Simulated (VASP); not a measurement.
# NaPaO2 (R-3m) in VASP: single point with PBE+U

Aim: the single point of NaPaO2 with PBE+U.

Everything below comes from runs of VASP 6.6.1. Logs are shortened: lines on timing, memory, paths and dates and some standing lists are left out, and cuts for length are marked.

**1. The cell of the first run**

Symmetry: R-3m, No. 166, trigonal system. The conventional cell has a = 3.682 Å, b = 3.682 Å, c = 25.765 Å, α = 90.00°, β = 90.00°, γ = 120.00°. Na (site symmetry -3m) has 6 Na at 3.68 Å and 6 O at 3.98 Å and 6 Pa at 4.79 Å within 4.8 Å. Pa (site symmetry -3m) has 6 O at 2.32 Å within 3.1 Å. O (site symmetry 3m) has 3 Pa at 2.32 Å and 3 O at 2.82 Å within 3.1 Å.

**2. Single point, PBE+U, collinear spin (25.21 Å³/atom)**

INCAR

```
SYSTEM = NaPaO2
PREC = Accurate
ENCUT = 520
EDIFF = 1E-6
ISMEAR = 0
SIGMA = 0.05
LREAL = .FALSE.
LASPH = .TRUE.
NELM = 150
ALGO = Normal
ISIF = 2
LWAVE = .FALSE.
LCHARG = .FALSE.
ISPIN = 2
MAGMOM = -0.03 0.88 -0.02 -0.02
LORBIT = 11
LMAXMIX = 6
LDAU = .TRUE.
LDAUTYPE = 2
LDAUL = -1 3 -1
LDAUU = 0 3 0
LDAUJ = 0 0 0
LDAUPRINT = 1
GGA = PE
NBANDS = 28
```

KPOINTS

```
Automatic mesh
0
G
  6 6 6
  0 0 0
```

POSCAR

```
NaPaO2
1.0
    1.8410330702      1.0629209389      8.5882571600
   -1.8410330702      1.0629209389      8.5882571600
    0.0000000000     -2.1258418771      8.5882571600
Na Pa O
1 1 2
Direct
    0.5000000000      0.5000000000      0.5000000000
    0.0000000000      0.0000000000      0.0000000000
    0.2973429125      0.2973429125      0.2973429125
    0.7026570875      0.7026570875      0.7026570875
```

Potentials or basis: VASP PAW PBE potentials, release 64 (Na_pv, Pa, O).

On the command line:

```sh
$ cat potpaw_PBE.64/Na_pv/POTCAR potpaw_PBE.64/Pa/POTCAR potpaw_PBE.64/O/POTCAR > POTCAR
$ mpirun -np 1 vasp_std > vasp.out
```

OUTCAR:

```text
SYSTEM = NaPaO2
   PREC = Accurate
   ENCUT = 520
   EDIFF = 1E-6
   ISMEAR = 0
   LREAL = .FALSE.
   LASPH = .TRUE.
   NELM = 150
   ISIF = 2
   ISPIN = 2
   LORBIT = 11
   GGA = PE

 ion  position               nearest neighbor table
   1  0.500  0.500  0.500-
   2  0.000  0.000  0.000-   4 2.32   3 2.32   4 2.32   4 2.32   3 2.32   3 2.32
   3  0.297  0.297  0.297-   2 2.32   2 2.32   2 2.32
   4  0.703  0.703  0.703-   2 2.32   2 2.32   2 2.32

  LATTYP: Found a trigonal (rhomboedric) cell.
 ALAT       =     8.8474496175
 COS(alpha) =     0.9134001821

  Lattice vectors:

 A1 = (   1.8410330702,   1.0629209389,   8.5882571600)
 A2 = (  -1.8410330702,   1.0629209389,   8.5882571600)
 A3 = (   0.0000000000,  -2.1258418771,   8.5882571600)

Analysis of symmetry for initial positions (statically):
=====================================================================
 Subroutine PRICEL returns:
 Original cell was already a primitive cell.

 Routine SETGRP: Setting up the symmetry group for a
 trigonal (rhombohedral) supercell.

 Subroutine GETGRP returns: Found 12 space group operations
 (whereof 12 operations were pure point group operations)
 out of a pool of 12 trial point group operations.

The static configuration has the point symmetry D_3d.

Analysis of symmetry for dynamics (positions and initial velocities):
=====================================================================
 Subroutine PRICEL returns:
 Original cell was already a primitive cell.

 Routine SETGRP: Setting up the symmetry group for a
 trigonal (rhombohedral) supercell.

 Subroutine GETGRP returns: Found 12 space group operations
 (whereof 12 operations were pure point group operations)
[... 197 lines left out ...]
  o =  0.0514  v =  0.0000  0.0000  0.0000  0.0000  0.0000  0.0000  0.0000 -0.0000 -0.9977 -0.0000 -0.0000 -0.0684 -0.0000  0.0000      0.0000  0.0000  0.0000  0.0000  0.0000  0.0000  0.0000  0.0000  0.0000  0.0000  0.0000  0.0000  0.0000  0.0000
  o =  0.0601  v = -0.0000  0.0000  0.0684  0.0000  0.0000  0.9977  0.0000  0.0000  0.0000  0.0000  0.0000  0.0000  0.0000  0.0000      0.0000  0.0000  0.0000  0.0000  0.0000  0.0000  0.0000  0.0000  0.0000  0.0000  0.0000  0.0000  0.0000  0.0000
  o =  0.0601  v = -0.0000  0.9977 -0.0000 -0.0000  0.0684 -0.0000 -0.0000  0.0000  0.0000  0.0000  0.0000  0.0000  0.0000  0.0000      0.0000  0.0000  0.0000  0.0000  0.0000  0.0000  0.0000  0.0000  0.0000  0.0000  0.0000  0.0000  0.0000  0.0000
  o =  0.1167  v =  0.0000  0.0000  0.0000  0.0000  0.0000  0.0000  0.0000 -0.8384  0.0000  0.0000  0.5451 -0.0000 -0.0000 -0.0000      0.0000  0.0000  0.0000  0.0000  0.0000  0.0000  0.0000  0.0000  0.0000  0.0000  0.0000  0.0000  0.0000  0.0000
  o =  0.1321  v = -0.8302 -0.0000  0.0000  0.5575 -0.0000 -0.0000 -0.0000  0.0000  0.0000  0.0000  0.0000  0.0000  0.0000  0.0000      0.0000  0.0000  0.0000  0.0000  0.0000  0.0000  0.0000  0.0000  0.0000  0.0000  0.0000  0.0000  0.0000  0.0000
  o =  0.9498  v = -0.5575  0.0000 -0.0000 -0.8302 -0.0000 -0.0000  0.0000  0.0000  0.0000  0.0000  0.0000  0.0000  0.0000  0.0000      0.0000  0.0000  0.0000  0.0000  0.0000  0.0000  0.0000  0.0000  0.0000  0.0000  0.0000  0.0000  0.0000  0.0000

 number of electron      31.9999999 magnetization       0.9448886

 Free energy of the ion-electron system (eV)
  ---------------------------------------------------
  ext. energy  EPLUGINS =         0.00000000
  ---------------------------------------------------
  free energy    TOTEN  =       -28.87561391 eV

  energy without entropy =      -28.87411475  energy(sigma->0) =      -28.87486433

 E-fermi :   3.7711     XC(G=0):  -7.9233

 val. band max:        3.7479539238   @ k =   0.5000   0.1667   0.1667
 cond. band min:       3.7895826801   @ k =   0.5000   0.5000   0.1667
 fundamental gap:      0.0416287564
 Fermi energy:         3.7711439967

 spin component 1

 k-point     1 :       0.0000    0.0000    0.0000
  band No.  band energies     occupation
      1     -39.0984      1.00000
      2     -21.1821      1.00000
      3     -21.1391      1.00000
      4     -21.1391      1.00000
      5     -17.4596      1.00000
      6     -15.9013      1.00000
[... 1481 lines left out ...]
     27       8.1954      0.00000
     28       9.0736      0.00000

 [... further k-points ...]
[... 5 lines left out ...]
  --------------------------------------------------------------------------------------
  -------------------------------------------------------------------------------------
  Total        0.9870482      0.9870482      0.3986259      0.0000000      0.0000000      0.0000000
  in kB       15.6830343     15.6830343      6.3336970      0.0000000      0.0000000      0.0000000
  external PRESSURE =      12.5665885 kB  Pullay stress =       0.0000000 kB

 VOLUME and BASIS-vectors are now :
 -----------------------------------------------------------------------------
  energy-cutoff  :      520.00
  volume of cell :      100.84
      direct lattice vectors                 reciprocal lattice vectors
     1.841033070  1.062920939  8.588257160     0.271586648  0.156800624  0.038812687
    -1.841033070  1.062920939  8.588257160    -0.271586648  0.156800624  0.038812687
     0.000000000 -2.125841877  8.588257160     0.000000000 -0.313601248  0.038812687

 POSITION                                       TOTAL-FORCE (eV/Angst)
 -----------------------------------------------------------------------------------
      0.00000      0.00000     12.88239         0.000000     -0.000000      0.000000
      0.00000      0.00000      0.00000        -0.000000     -0.000000      0.000000
      0.00000      0.00000      7.66097         0.000000     -0.000000     -0.145320
      0.00000      0.00000     18.10380         0.000000      0.000000      0.145320
 -----------------------------------------------------------------------------------
    total drift:                                0.000000      0.000000      0.000000

  FREE ENERGIE OF THE ION-ELECTRON SYSTEM (eV)
  ---------------------------------------------------
  free  energy   TOTEN  =       -28.8756139067 eV

  energy  without entropy=      -28.8741147453  energy(sigma->0) =      -28.87486433

 total charge

# of ion       s       p       d       f       tot
--------------------------------------------------
    1        0.107   5.954   0.000   0.000   6.061
    2        2.132   5.987   0.990   1.570  10.679
    3        1.574   3.456   0.000   0.000   5.031
    4        1.574   3.456   0.000   0.000   5.031
--------------------------------------------------
tot          5.388  18.853   0.990   1.570  26.802

 magnetization (x)

# of ion       s       p       d       f       tot
--------------------------------------------------
    1       -0.005  -0.001   0.000   0.000  -0.007
    2        0.014   0.014   0.015   0.976   1.020
    3       -0.001  -0.022   0.000   0.000  -0.024
    4       -0.001  -0.022   0.000   0.000  -0.024
--------------------------------------------------
tot          0.006  -0.031   0.015   0.976   0.966
```

OSZICAR:

```text
N       E                     dE             d eps       ncg     rms          rms(c)
DAV:   1     0.389247216451E+03    0.38925E+03   -0.13696E+04  3584   0.113E+03
DAV:   2     0.372872105028E+02   -0.35196E+03   -0.31201E+03  4156   0.317E+02
DAV:   3    -0.285184072786E+02   -0.65806E+02   -0.63297E+02  4504   0.144E+02
[... 10 lines left out ...]
DAV:  14    -0.288754991259E+02   -0.12522E-02   -0.96618E-04  4784   0.198E-01    0.662E-02
DAV:  15    -0.288755600503E+02   -0.60924E-04   -0.16907E-04  4768   0.907E-02    0.447E-02
DAV:  16    -0.288755940939E+02   -0.34044E-04   -0.38842E-05  5240   0.395E-02    0.241E-02
DAV:  17    -0.288756098277E+02   -0.15734E-04   -0.25555E-05  5180   0.360E-02    0.142E-02
DAV:  18    -0.288756130602E+02   -0.32326E-05   -0.45029E-06  4600   0.139E-02    0.648E-03
DAV:  19    -0.288756139067E+02   -0.84645E-06   -0.15674E-06  3288   0.786E-03
   1 F= -.28875614E+02 E0= -.28874864E+02  d E =-.149916E-02  mag=     0.9450
```

It took 25 min on 1 thread of Intel Xeon Platinum 8259CL at 2.50GHz (Skylake/Cascade Lake), shared host; peak memory 0.98 GiB.

What came out:

* Free energy: -28.8756 eV
* Pressure: 1.3 GPa
* Largest force: 0.145 eV/Å
* Net moment: 0.94 μB per cell
* Site moments: Na -0.01; Pa +1.02; O -0.02 μB
* Valence electrons inside the program's atomic spheres: Na 6.06; Pa 10.68; O 5.03

Forces in eV/Å, atoms in the order of the input:
```
Na   0.000  0.000  0.000
Pa   0.000  0.000  0.000
O    0.000  0.000 -0.145
O    0.000  0.000  0.145
```

Eigenvalues of the final occupation matrices:
```tsv
site	spin	trace	eigenvalues
site 2 f	1	1.29	0.02 0.02 0.04 0.06 0.06 0.13 0.95
site 2 f	2	0.31	0.01 0.02 0.02 0.03 0.05 0.05 0.12
```

Caveat: spin-orbit coupling is left out, which moves the levels of the heavy elements.
